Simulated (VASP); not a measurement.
# Tl (I4/mmm) in VASP: further runs, part 2 of 2

VASP 6.6.1.

## 4. Relaxation of cell and atoms, PBE

INCAR

```
SYSTEM = Tl
PREC = Accurate
ENCUT = 600
EDIFF = 1E-6
ISMEAR = 0
SIGMA = 0.1
LREAL = .False.
LASPH = .True.
NELM = 100
ALGO = Normal
ISIF = 3
LWAVE = .False.
LCHARG = .False.
GGA = PE
IBRION = 2
NSW = 80
EDIFFG = -0.05
```

KPOINTS

```
regular mesh
0
Gamma
  10 10 10
  0 0 0
```

POSCAR

```
Tl
1.0
   -1.5724894136      1.5724894136      1.4702072501
    1.5724894136     -1.5724894136      1.4702072501
    1.5724894136      1.5724894136     -1.4702072501
Tl
1
Direct
    0.0000000000      0.0000000000      0.0000000000
```

Potentials or basis: VASP PAW PBE potentials, release 64 (Tl_d).

Launch:

```
$ cat potpaw_PBE.64/Tl_d/POTCAR > POTCAR
$ mpirun -np 1 vasp_std > vasp.out
```

OUTCAR:

```text
SYSTEM = Tl
   PREC = Accurate
   ENCUT = 600
   EDIFF = 1E-6
   ISMEAR = 0
   LREAL = .False.
   LASPH = .True.
   NELM = 100
   ISIF = 3
   GGA = PE
   IBRION = 2
   NSW = 80
   EDIFFG = -0.05

 ion  position               nearest neighbor table
   1  0.000  0.000  0.000-

  LATTYP: Found a body centered tetragonal cell.
 ALAT       =     3.1449788272
 C/A-ratio  =     0.9349552610

  Lattice vectors:

 A1 = (  -1.5724894136,   1.5724894136,   1.4702072501)
 A2 = (   1.5724894136,  -1.5724894136,   1.4702072501)
 A3 = (   1.5724894136,   1.5724894136,  -1.4702072501)

Analysis of symmetry for initial positions (statically):
=====================================================================
 Subroutine PRICEL returns:
 Original cell was already a primitive cell.

 Routine SETGRP: Setting up the symmetry group for a
 body centered tetragonal supercell.

 Subroutine GETGRP returns: Found 16 space group operations
 (whereof 16 operations were pure point group operations)
 out of a pool of 16 trial point group operations.

The static configuration has the point symmetry D_4h.

Analysis of symmetry for dynamics (positions and initial velocities):
=====================================================================
 Subroutine PRICEL returns:
 Original cell was already a primitive cell.

 Routine SETGRP: Setting up the symmetry group for a
 body centered tetragonal supercell.

 Subroutine GETGRP returns: Found 16 space group operations
 (whereof 16 operations were pure point group operations)
 out of a pool of 16 trial point group operations.

The dynamic configuration has the point symmetry D_4h.

 Subroutine INISYM returns: Found 16 space group operations
 (whereof 16 operations are pure point group operations),
 and found     1 'primitive' translations

----------------------------------------------------------------------------------------

                                     Primitive cell

  volume of cell :      14.5417

  direct lattice vectors                    reciprocal lattice vectors
    -1.572489414  1.572489414  1.470207250     0.000000000  0.317967164  0.340088107
     1.572489414 -1.572489414  1.470207250     0.317967164  0.000000000  0.340088107
[... 97 lines left out ...]
   EFERMI =   0.00;   METHOD = LEGACY
   ISMEAR =     0;   SIGMA  =   0.10  broadening in eV -4-tet -1-fermi 0-gaus
   EFERMI_NEDOS =   21; number of points for ismear=-14 and -15
   IALGO  =     38    algorithm
   IMIX   =      4    mixing-type and parameters
     AMIX     =   0.40;   BMIX     =  1.00
     AMIX_MAG =   1.60;   BMIX_MAG =  1.00
  volume/ion in A,a.u.               =      14.54        98.13
  Fermi-wavevector in a.u.,A,eV,Ry     =   1.577071  2.980232 33.839775  2.487153
  Thomas-Fermi vector in A             =   2.677809
   LORBIT       =      0    0 simple, 1 ext, 2 COOP (PROOUT), +10 PAW based schemes
   GGA     = PE    functional components
   LHFCALC =     F    Hartree Fock is set to
   AEXX    =    0.0000 exact exchange contribution
   IVDW    =     0    specifies the selected vdW correction
   LEPSILON=     F    determine dielectric tensor
   LRPA    =     F    only Hartree local field effects (RPA)
 conjugate gradient relaxation of ions
 non-spin polarized calculation
 Gauss-broadening in eV      SIGMA  =   0.10
  energy-cutoff  :      600.00
  volume of cell :       14.54
 maximum number of plane-waves:       505
 NGX is ok and might be reduce to    24
   NGX = 11   NGY = 11   NGZ = 11

--------------------------------------- Ionic step        1  -------------------------------------------

 number of electron      12.9999998 magnetization

 Free energy of the ion-electron system (eV)
  ---------------------------------------------------
  ext. energy  EPLUGINS =         0.00000000
  ---------------------------------------------------
  free energy    TOTEN  =         1.72577954 eV

  energy without entropy =        1.72835978  energy(sigma->0) =        1.72706966

 E-fermi :  17.6016     XC(G=0): -14.0341

 val. band max:       17.5604647906   @ k =  -0.4000   0.5000   0.3000
 cond. band min:      17.6253606666   @ k =  -0.3000   0.5000   0.1000
 fundamental gap:      0.0648958760
 Fermi energy:        17.6015978125
[... 722 lines left out ...]
 k-point    24 :       0.4000    0.3000   -0.0000
  band No.  band energies     occupation
      1      -6.6600      2.00000
      2      -6.4804      2.00000
      3      -6.4095      2.00000
      4      -6.3129      2.00000
      5      -6.2689      2.00000
      6       0.1379      2.00000
      7       4.3304      2.00000
      8       5.5513      0.00000
      9      10.6099      0.00000
     10      16.1068      0.00000

 [... further k-points ...]

[... ionic steps 4 to 7 ...]

--------------------------------------- Ionic step        8  -------------------------------------------

 number of electron      13.0000001 magnetization

------------------------ aborting loop because EDIFF is reached ----------------------------------------
[... 65 lines left out ...]
--------------------------------------- Ionic step       10  -------------------------------------------

 number of electron      12.9999994 magnetization

 Free energy of the ion-electron system (eV)
  ---------------------------------------------------
  ext. energy  EPLUGINS =         0.00000000
  ---------------------------------------------------
  free energy    TOTEN  =        -2.21590169 eV

  energy without entropy =       -2.21467301  energy(sigma->0) =       -2.21528735

 E-fermi :   5.8554     XC(G=0):  -9.8594

 val. band max:        5.8086988925   @ k =   0.3000   0.3000   0.1000
 cond. band min:       5.9281122530   @ k =  -0.2000   0.4000   0.2000
 fundamental gap:      0.1194133606
 Fermi energy:         5.8553707422
[... 340 lines left out ...]
  FREE ENERGIE OF THE ION-ELECTRON SYSTEM (eV)
  ---------------------------------------------------
  free  energy   TOTEN  =        -2.2159016875 eV

  energy  without entropy=       -2.2146730137  energy(sigma->0) =       -2.21528735

 reached required accuracy - stopping structural energy minimisation
```

OSZICAR:

```text
N       E                     dE             d eps       ncg     rms          rms(c)
DAV:   1     0.555285697197E+02    0.55529E+02   -0.81417E+03  2168   0.141E+03
DAV:   2     0.207152675223E+01   -0.53457E+02   -0.52541E+02  2152   0.265E+02
DAV:   3     0.157775465070E+01   -0.49377E+00   -0.49357E+00  2350   0.236E+01
[... 89 lines left out ...]
DAV:   3    -0.221586498365E+01    0.89051E-02   -0.13101E-02  2188   0.151E+00    0.417E-02
DAV:   4    -0.221589983163E+01   -0.34848E-04   -0.69861E-04  2154   0.289E-01    0.281E-02
DAV:   5    -0.221590315457E+01   -0.33229E-05   -0.68580E-06  2282   0.276E-02    0.129E-02
DAV:   6    -0.221590171174E+01    0.14428E-05   -0.35361E-06  2146   0.286E-02    0.316E-03
DAV:   7    -0.221590168751E+01    0.24227E-07   -0.22092E-07  1060   0.644E-03
  10 F= -.22159017E+01 E0= -.22152874E+01  d E =-.340945E-02
```

CONTCAR:

```text
Tl
   1.00000000000000
    -1.9859384055824150    1.9859384055824150    1.9396391900861334
     1.9859384055824150   -1.9859384055824150    1.9396391900861334
     1.9859384055824150    1.9859384055824150   -1.9396391900861334
  Tl
     1
Direct
     1.0000000000000000    0.0000000000000000    0.0000000000000000

  0.00000000E+00  0.00000000E+00  0.00000000E+00
```

It took 56 s on 1 thread of Intel Xeon Platinum 8488C (Sapphire Rapids), shared host; peak memory 0.15 GiB.

What came out:

```yaml
Free_energy: -2.2159 eV
Relaxed_volume: 30.60 Å³/atom
Relaxed_cell: a = 3.413 Å, b = 3.413 Å, c = 3.413 Å, α = 108.84°, β = 108.84°, γ = 110.74°
Space_group_after_relaxing_to_0.05_Å: I4/mmm (No. 139)
Energy_gained_by_relaxing: 3941.7 meV/atom
Ionic_steps: 10
Pressure_after_relaxing: 0.2 GPa
```

Step by step:
| step | energy change (eV) | largest force (eV/Å) | pressure (GPa) | volume (Å³) |
| --- | --- | --- | --- | --- |
| 1 | 0.0000 | 0.0000 | 168.86 | 14.54 |
| 2 | -2.5827 | 0.0000 | -10.92 | 76.52 |
| 3 | -3.8921 | 0.0000 | -2.95 | 35.20 |
| 4 | -3.9103 | 0.0000 | -2.45 | 34.12 |
| 5 | -3.9360 | 0.0000 | 0.97 | 29.98 |
| 6 | -3.9383 | 0.0000 | -0.20 | 31.02 |
| 7 | -3.9383 | 0.0000 | 0.25 | 30.60 |
| 8 | -3.9398 | 0.0000 | 0.23 | 30.61 |
| 9 | -3.9410 | 0.0000 | 0.22 | 30.61 |
| 10 | -3.9417 | 0.0000 | 0.24 | 30.60 |

Final structure:
```
Tl
1.0
    -1.98594    1.98594    1.93964
     1.98594   -1.98594    1.93964
     1.98594    1.98594   -1.93964
Tl
1
Direct
  0.00000 0.00000 0.00000
```

Caveat: the volume moved by over 15 % at a fixed basis, so the end points are rough; spin-orbit coupling is left out, which moves the levels of the heavy elements.

## 5. The runs side by side

| task | cell | k mesh | cutoff (eV) | gap on the mesh (eV) | pressure (GPa) |
| --- | --- | --- | --- | --- | --- |
| single point | a = 2.666 Å, angles 107.7, 107.7, 113.1°, 1 atom | 8 × 8 × 8 | 520 | none | 168.5 |
| single point | a = 3.431 Å, angles 108.5, 108.5, 111.4°, 1 atom | 10 × 10 × 10 | 520 | none | 0.1 |
| relaxation of cell and atoms | relaxed from a = 2.666 Å, angles 107.7, 107.7, 113.1°, 1 atom | 10 × 10 × 10 | 600 | none | 0.2 |

Alike in all rows: level PBE; potentials or basis VASP PAW PBE potentials, release 64 (Tl_d); no spin polarisation; smearing gaussian 0.1 eV.

Caveats: some runs use coarse meshes; spin-orbit coupling is left out, which moves the levels of the heavy elements; the volume moved by over 15 % at a fixed basis, so the end points are rough (some runs).

Absolute energies hang on the potentials; compare differences alone.
